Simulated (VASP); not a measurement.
Write the native input for VASP 6.6.1 that does the following.

```yaml
Task: electric field gradients
Functional: PBEsol
Potentials_or_basis: VASP PAW PBE potentials, release 64 (Sn_d, O)
Cutoff: 520 eV
k_mesh: 6 × 6 × 8
Occupations: gaussian, width 0.01 eV
Spin: no spin polarisation
Dipole_correction: no
Further_INCAR_settings: ALGO = Normal; EDIFF = 1e-08; NBANDS = 35
```

The structure of SnO2 lies in POSCAR:

```
SnO2
1.0
    4.7691315737      0.0000000000      0.0000000000
    0.0000000000      4.7691315737      0.0000000000
    0.0000000000      0.0000000000      3.2120292634
Sn O
2 4
Direct
    0.0000000000      0.0000000000      0.0000000000
    0.5000000000      0.5000000000      0.5000000000
    0.3062736034      0.3062736034      0.0000000000
    0.1937263966      0.8062736034      0.5000000000
    0.6937263966      0.6937263966      0.0000000000
    0.8062736034      0.1937263966      0.5000000000
```

The input as run:

INCAR

```
SYSTEM = SnO2
PREC = Accurate ; ENCUT = 520
EDIFF = 1E-8 ; ISMEAR = 0
SIGMA = 0.01 ; LREAL = .False.
LASPH = .True. ; NELM = 120
ALGO = Normal ; ISIF = 2
LWAVE = .False. ; LCHARG = .False.
GGA = PS ; LEFG = .True.
NBANDS = 35 ; GGA_COMPAT = .False.
```

KPOINTS

```
regular mesh
0
Gamma
  6 6 8
  0 0 0
```

Potentials or basis: VASP PAW PBE potentials, release 64 (Sn_d, O).

Launch:

```bash
$ cat potpaw_PBE.64/Sn_d/POTCAR potpaw_PBE.64/O/POTCAR > POTCAR
$ mpirun -np 1 vasp_std > vasp.out
```

It gave:

```json
{"Pressure": "0.6 GPa", "Largest force": "0.015 eV/Å", "Band gap on the k mesh": "0.91 eV", "Largest electric field gradient by atom": "Sn +53.6; O -108.0 V/Å²"}
```

Caveat: without QUAD_EFG the Cq values of the log hold for a quadrupole moment of 1 mb, not for the nuclei; the PAW data sets were made with another functional, which shifts forces and pressure a little; spin-orbit coupling is left out, which moves the levels of the heavy elements.

Wall time 120 s on 1 thread of Intel(R) Xeon(R) Platinum 8375C CPU @ 2.90GHz (Ice Lake), with other jobs on the host, peak memory 0.23 GiB.
